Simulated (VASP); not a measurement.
A run of VASP 6.6.1 is set up as follows.

INCAR

```
  PREC = Accurate
  ENCUT = 500
  EDIFF = 1E-7
  ISMEAR = 0
  SIGMA = 0.01
  LREAL = False
  LASPH = True
  NELM = 120
  ALGO = Normal
  ISIF = 3
  LWAVE = False
  LCHARG = False
  GGA = PE
  IBRION = 2
  NSW = 100
  EDIFFG = -0.002
  GGA_COMPAT = False
  NELMIN = 4
```

Contents of KPOINTS:

```
Automatic mesh
0
Gamma
  10 10 10
```

Contents of POSCAR:

```
GaAs
1.0
    0.0000000000      2.8750910500      2.8750910500
    2.8750910500      0.0000000000      2.8750910500
    2.8750910500      2.8750910500      0.0000000000
Ga As
1 1
Direct
    0.0000000000      0.0000000000      0.0000000000
    0.2500000000      0.2500000000      0.2500000000
```

Potentials or basis: VASP PAW PBE potentials, release 64 (Ga_d, As).

Launch:

```sh
$ cat potpaw_PBE.64/Ga_d/POTCAR potpaw_PBE.64/As/POTCAR > POTCAR
$ mpirun -np 1 vasp_std > vasp.out
```

(1) Estimate the band gap on the k mesh.

Answers

(1) 0.14 eV.

Caveat: the relaxation stopped at its first step, so nothing moved; semilocal functionals underestimate gaps, and a narrow one can read as zero.

Timing: the PBE cell relaxation behind this (2 atoms in its input) took 29 s of wall time on one MPI rank of AMD EPYC (Zen 3). The host was shared, so the time is rough.
